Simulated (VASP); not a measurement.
# Ga2PN (R3m) in VASP: a series of runs, part 2 of 2

VASP 6.6.1. Earlier steps stand in the parts before.

## 3. Band structure, PBEsol, non-collinear spin, zero start, spin-orbit coupling

INCAR reads:

```
PREC = Accurate
ENCUT = 520
EDIFF = 1E-7
ISMEAR = 0
SIGMA = 0.02
LREAL = F
LASPH = T
NELM = 100
ALGO = Normal
ISIF = 2
LWAVE = F
LCHARG = F
MAGMOM = 0 0 0 0 0 0 0 0 0 0 0 0
LORBIT = 11
LSORBIT = T
GGA_COMPAT = F
GGA = PS
NBANDS = 50
KPAR = 4
```

KPOINTS reads:

```
regular mesh
0
Gamma
  8 8 8
```

POSCAR reads:

```
Ga2PN                                   
1.0
    0.0000000000     -2.4805361939     -2.4805361939
   -2.4805361939      0.0000000000     -2.4805361939
    2.5381306184      2.5381306184     -5.0186668123
  Ga              N               P             
     2     1     1
Direct
     0.5108254847514331    0.5108254847514331    0.4675235457457009
     0.9869935657855927    0.9869935657855928    0.0390193026432211
     0.8754652160898818    0.8754652160898819    0.3736043517303540
     0.3767157333730921    0.3767157333730921    0.8698527998807239
```

KPOINTS_OPT reads:

```
path GLB1,BZGX,QFP1Z,LP
20
line-mode
reciprocal
 0.0000000000  0.0000000000  0.0000000000  G
 0.0000000000 -0.5000000000  0.0000000000  L

 0.0000000000 -0.5000000000  0.0000000000  L
 0.3750000000 -0.3125000000  0.1875000000  B1

 0.3125000000 -0.3125000000  0.5000000000  B
 0.0000000000  0.0000000000  0.5000000000  Z

 0.0000000000  0.0000000000  0.5000000000  Z
 0.0000000000  0.0000000000  0.0000000000  G

 0.0000000000  0.0000000000  0.0000000000  G
 0.3437500000 -0.3437500000  0.0000000000  X

 0.3437500000 -0.3125000000  0.3437500000  Q
 0.5000000000  0.0000000000  0.5000000000  F

 0.5000000000  0.0000000000  0.5000000000  F
 0.4687500000  0.0000000000  0.6562500000  P1

 0.4687500000  0.0000000000  0.6562500000  P1
 0.0000000000  0.0000000000  0.5000000000  Z

 0.0000000000 -0.5000000000  0.0000000000  L
 0.0000000000 -0.4687500000  0.3437500000  P
```

Potentials or basis: VASP PAW PBE potentials, release 64 (Ga_d, N, P).

Started as:

```
$ cat potpaw_PBE.64/Ga_d/POTCAR potpaw_PBE.64/N/POTCAR potpaw_PBE.64/P/POTCAR > POTCAR
$ mpirun -np 4 vasp_ncl > vasp.out
```

OUTCAR:

```text
PREC = Accurate
   ENCUT = 520
   EDIFF = 1E-7
   ISMEAR = 0
   LREAL = F
   LASPH = T
   NELM = 100
   ISIF = 2
   LORBIT = 11
   LSORBIT = T
   GGA = PS

 ion  position               nearest neighbor table
   1  0.511  0.511  0.468-   3 2.10   3 2.10   3 2.10   4 2.34
   2  0.987  0.987  0.039-   3 1.95   4 2.25   4 2.25   4 2.25
   3  0.875  0.875  0.374-   2 1.95   1 2.10   1 2.10   1 2.10
   4  0.377  0.377  0.870-   2 2.25   2 2.25   2 2.25   1 2.34

  LATTYP: Found a trigonal (rhomboedric) cell.
 ALAT       =     6.1701888662
 COS(alpha) =     0.8383803280

  Lattice vectors:

 A1 = (   2.5381306184,   5.0186668123,  -2.5381306184)
 A2 = (   5.0186668123,   2.5381306184,  -2.5381306184)
 A3 = (   2.5381306184,   2.5381306184,  -5.0186668123)

Analysis of symmetry for initial positions (statically):
=====================================================================
 Subroutine PRICEL returns:
 Original cell was already a primitive cell.

 Routine SETGRP: Setting up the symmetry group for a
 trigonal (rhombohedral) supercell.

 Subroutine GETGRP returns: Found  6 space group operations
 (whereof  6 operations were pure point group operations)
 out of a pool of 12 trial point group operations.

The static configuration has the point symmetry C_3v.

Analysis of symmetry for dynamics (positions and initial velocities):
=====================================================================
 Subroutine PRICEL returns:
 Original cell was already a primitive cell.

 Routine SETGRP: Setting up the symmetry group for a
 trigonal (rhombohedral) supercell.

 Subroutine GETGRP returns: Found  6 space group operations
 (whereof  6 operations were pure point group operations)
 out of a pool of 12 trial point group operations.

The dynamic configuration has the point symmetry C_3v.

Analysis of structural, dynamic, and magnetic symmetry:
=====================================================================
 Subroutine PRICEL returns:
 Original cell was already a primitive cell.

 Routine SETGRP: Setting up the symmetry group for a
 trigonal (rhombohedral) supercell.

 Subroutine GETGRP returns: Found  6 space group operations
 (whereof  6 operations were pure point group operations)
 out of a pool of 12 trial point group operations.

The overall configuration has the point symmetry C_3v.

 Subroutine INISYM returns: Found  6 space group operations
 (whereof  6 operations are pure point group operations),
 and found     1 'primitive' translations

----------------------------------------------------------------------------------------

                                     Primitive cell

  volume of cell :      62.1147

  direct lattice vectors                    reciprocal lattice vectors
     0.000000000 -2.480536194 -2.480536194     0.101359666 -0.301778979 -0.101359666
    -2.480536194  0.000000000 -2.480536194    -0.301778979  0.101359666 -0.101359666
     2.538130618  2.538130618 -5.018666812     0.099059646  0.099059646 -0.099059646

  length of vectors
     3.508007927  3.508007927  6.170188866     0.334092975  0.334092975  0.171576340

  position of ions in fractional coordinates (direct lattice)
[... 136 lines left out ...]

 val. band max:        5.9224740174   @ k =   0.1250   0.0000   0.0000
 cond. band min:       5.9302256652   @ k =   0.0000   0.0000   0.5000
 fundamental gap:      0.0077516477
 Fermi energy:         5.9271246440

 k-point     1 :       0.0000    0.0000    0.0000
  band No.  band energies     occupation
      1     -10.4682      1.00000
      2     -10.4682      1.00000
      3      -9.6766      1.00000
      4      -9.6766      1.00000
      5      -9.6369      1.00000
      6      -9.6369      1.00000
[... 1213 lines left out ...]
     47      12.6017      0.00000
     48      12.6216      0.00000

 [... further k-points ...]

 [bands above 48 left out]

------------------------ aborting loop because EDIFF is reached ----------------------------------------

  FORCE on cell =-STRESS in cart. coord.  units (eV):
  Direction    XX          YY          ZZ          XY          YZ          ZX
  --------------------------------------------------------------------------------------
  -------------------------------------------------------------------------------------
  Total        0.0341597      0.0341597      0.0341597      0.0298463     -0.0298463     -0.0298463
  in kB        0.8811104      0.8811104      0.8811104      0.7698498     -0.7698498     -0.7698498
  external PRESSURE =       0.8811104 kB  Pullay stress =       0.0000000 kB

 VOLUME and BASIS-vectors are now :
 -----------------------------------------------------------------------------
  energy-cutoff  :      520.00
  volume of cell :       62.11
      direct lattice vectors                 reciprocal lattice vectors
     0.000000000 -2.480536194 -2.480536194     0.101359666 -0.301778979 -0.101359666
    -2.480536194  0.000000000 -2.480536194    -0.301778979  0.101359666 -0.101359666
     2.538130618  2.538130618 -5.018666812     0.099059646  0.099059646 -0.099059646

 POSITION                                       TOTAL-FORCE (eV/Angst)
 -----------------------------------------------------------------------------------
     -0.08049     -0.08049     -4.88059        -0.009746     -0.009746      0.009746
     -2.34924     -2.34924     -5.09237         0.004193      0.004193     -0.004193
     -1.22337     -1.22337     -6.21824        -0.001945     -0.001945      0.001945
      1.27334      1.27334     -6.23442         0.007498      0.007498     -0.007498
 -----------------------------------------------------------------------------------
    total drift:                                0.000199      0.000199     -0.000192

  FREE ENERGIE OF THE ION-ELECTRON SYSTEM (eV)
  ---------------------------------------------------
  free  energy   TOTEN  =       -21.9723676736 eV

  energy  without entropy=      -21.9721369559  energy(sigma->0) =      -21.97225231

 Spin-Orbit-Coupling matrix elements

 Ion:    1  E_soc:     -0.0101619
 l=   1
     0.0000000    -0.0008753    -0.0008753
    -0.0008753     0.0000000    -0.0008753
    -0.0008753    -0.0008753     0.0000000
 l=   2
     0.0000000    -0.0001667     0.0000000    -0.0001667    -0.0006517
    -0.0001667     0.0000000    -0.0004887    -0.0001667    -0.0001629
     0.0000000    -0.0004887     0.0000000    -0.0004887     0.0000000
    -0.0001667    -0.0001667    -0.0004887     0.0000000    -0.0001629
    -0.0006517    -0.0001629     0.0000000    -0.0001629     0.0000000
 l=   3
     0.0000000     0.0000000     0.0000000     0.0000000     0.0000000     0.0000000     0.0000000
     0.0000000     0.0000000     0.0000000     0.0000000     0.0000000     0.0000000     0.0000000
     0.0000000     0.0000000     0.0000000     0.0000000     0.0000000     0.0000000     0.0000000
     0.0000000     0.0000000     0.0000000     0.0000000     0.0000000     0.0000000     0.0000000
[... 49 lines left out ...]
 l=   2
     0.0000000     0.0000000     0.0000000     0.0000000     0.0000000
     0.0000000     0.0000000     0.0000000     0.0000000     0.0000000
     0.0000000     0.0000000     0.0000000     0.0000000     0.0000000
     0.0000000     0.0000000     0.0000000     0.0000000     0.0000000
     0.0000000     0.0000000     0.0000000     0.0000000     0.0000000
 l=   3
     0.0000000     0.0000000     0.0000000     0.0000000     0.0000000     0.0000000     0.0000000
     0.0000000     0.0000000     0.0000000     0.0000000     0.0000000     0.0000000     0.0000000
     0.0000000     0.0000000     0.0000000     0.0000000     0.0000000     0.0000000     0.0000000
     0.0000000     0.0000000     0.0000000     0.0000000     0.0000000     0.0000000     0.0000000
     0.0000000     0.0000000     0.0000000     0.0000000     0.0000000     0.0000000     0.0000000
     0.0000000     0.0000000     0.0000000     0.0000000     0.0000000     0.0000000     0.0000000
     0.0000000     0.0000000     0.0000000     0.0000000     0.0000000     0.0000000     0.0000000

 total charge

# of ion       s       p       d       tot
------------------------------------------
    1        0.806   0.706  10.058  11.571
    2        0.863   0.997  10.087  11.947
    3        1.239   2.361   0.000   3.600
    4        1.019   1.592   0.000   2.611
--------------------------------------------------
tot          3.927   5.656  20.145  29.729

 magnetization (x)

# of ion       s       p       d       tot
------------------------------------------
    1       -0.000   0.000   0.000  -0.000
    2        0.000   0.000   0.000   0.000
    3        0.000   0.000   0.000   0.000
    4        0.000   0.000   0.000   0.000
--------------------------------------------------
tot         -0.000   0.000   0.000   0.000

 magnetization (y)

# of ion       s       p       d       tot
------------------------------------------
    1        0.000   0.000   0.000   0.000
    2        0.000   0.000   0.000   0.000
    3        0.000   0.000   0.000   0.000
    4        0.000   0.000   0.000   0.000
--------------------------------------------------
tot          0.000   0.000   0.000   0.000

 magnetization (z)

# of ion       s       p       d       tot
------------------------------------------
    1        0.000   0.000   0.000   0.000
    2        0.000   0.000   0.000   0.000
    3        0.000   0.000   0.000   0.000
    4        0.000   0.000   0.000   0.000
--------------------------------------------------
tot          0.000   0.000   0.000   0.000
```

Wall time 16 min (4 MPI ranks of Intel Xeon Platinum 8488C (Sapphire Rapids), shared host); peak memory 1 GiB.

Results:

```
Free energy                                           : -21.9724 eV
Pressure                                              : 0.1 GPa
Largest force                                         : 0.017 eV/Å
Net moment                                            : 0.00 μB per cell
Valence electrons inside the program's atomic spheres : Ga 11.57, 11.95; N 3.60; P 2.61
```

Forces in eV/Å, atoms in the order of the input:
```
Ga  -0.010 -0.010  0.010
Ga   0.004  0.004 -0.004
N   -0.002 -0.002  0.002
P    0.007  0.007 -0.007
```

Stress tensor (GPa, compression positive):
```
 0.09  0.08 -0.08
 0.08  0.09 -0.08
-0.08 -0.08  0.09
```

Moments on the atoms (μB; x, y, z):
```
Ga  0.00 0.00 0.00
Ga  0.00 0.00 0.00
N   0.00 0.00 0.00
P   0.00 0.00 0.00
```

Caveat: the PAW data sets were made with another functional, which shifts forces and pressure a little.
